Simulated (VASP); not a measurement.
Here is a VASP 6.6.1 calculation.

Contents of INCAR:

```
  PREC = Accurate
  ENCUT = 500
  EDIFF = 1E-6
  ISMEAR = 0
  SIGMA = 0.2
  LREAL = False
  LASPH = True
  NELM = 120
  ALGO = Normal
  ISIF = 2
  LWAVE = False
  LCHARG = False
  GGA = PE
  NBANDS = 40
  GGA_COMPAT = False
```

KPOINTS

```
Automatic mesh
0
Gamma
  6 6 1
```

File POSCAR:

```
AlAs5
1.0
    3.8733184248      0.0000000000      0.0000000000
   -1.9366592124      3.3543921529      0.0000000000
    0.0000000000      0.0000000000     22.1394204985
Al As
2 10
Direct
    0.3333333333      0.6666666667      0.0398008670
    0.6666666667      0.3333333333      0.9601991330
    0.0000000000      0.0000000000      0.3918455483
    0.3333333333      0.6666666667      0.4491207481
    0.0000000000      0.0000000000      0.6081544517
    0.6666666667      0.3333333333      0.5508792519
    0.6666666667      0.3333333333      0.0817250610
    0.3333333333      0.6666666667      0.2319892521
    0.3333333333      0.6666666667      0.9182749390
    0.6666666667      0.3333333333      0.7680107479
    0.3333333333      0.6666666667      0.7098062839
    0.6666666667      0.3333333333      0.2901937161
```

Potentials or basis: VASP PAW PBE potentials, release 64 (Al, As).

Command:

```bash
$ cat potpaw_PBE.64/Al/POTCAR potpaw_PBE.64/As/POTCAR > POTCAR
$ mpirun -np 1 vasp_std > vasp.out
```

Task: What does it give for the pressure?

Result: 0.1 GPa.

Task: Estimate the largest force.

Result: 0.082 eV/Å.

Task: Predict the band gap on the k mesh.

Result: 0.07 eV (least direct gap 0.46 eV).

Forces in eV/Å, atoms in the order of the input:
```
Al   0.000  0.000 -0.008
Al   0.000  0.000  0.008
As   0.000  0.000 -0.020
As   0.000  0.000  0.018
As   0.000  0.000  0.020
As   0.000  0.000 -0.018
As   0.000  0.000  0.031
As   0.000  0.000  0.082
As   0.000  0.000 -0.031
As   0.000  0.000 -0.082
As   0.000  0.000  0.061
As   0.000  0.000 -0.061
```

Caveat: this functional lacks dispersion, which binds layers or chains, so the pressure and a relaxed spacing across them are unreliable. A k mesh can miss the band edges.

Cost: the PBE single point behind this (12 atoms in its input) needed 2.4 min on one MPI rank of Intel Xeon 8481C. The host was shared with other jobs.
